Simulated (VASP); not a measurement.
W3C, 4 atoms in the cell. The cell holds a slab with vacuum, 4 atoms: a = 2.757 Å, b = 2.757 Å, c = 19.856 Å, α = 90.00°, β = 90.00°, γ = 109.47°. 

* Program: VASP 6.6.1
* Task: single point
* Functional: PBE
* Potentials or basis: VASP PAW PBE potentials, release 64 (W_sv, C)
* Cutoff: 520 eV
* k mesh: 10 × 10 × 1
* Occupations: gaussian, width 0.1 eV
* Spin: no spin polarisation
* Dipole correction: yes
* Further INCAR settings: ALGO = Normal; EDIFF = 1e-06; NBANDS = 31

Potentials or basis: VASP PAW PBE potentials, release 64 (W_sv, C).

Launch:

```console
$ cat potpaw_PBE.64/W_sv/POTCAR potpaw_PBE.64/C/POTCAR > POTCAR
$ mpirun -np 1 vasp_std > vasp.out
```

Hardware: 1 thread of Intel(R) Xeon(R) 6975P-C (Granite Rapids), on a shared host.

Problem. Estimate the wall time of this run.

Solution. Wall time 7.8 min on 1 thread of Intel(R) Xeon(R) 6975P-C (Granite Rapids), on a shared host, peak memory 0.34 GiB. Counts: scf iterations 47, k points 31.
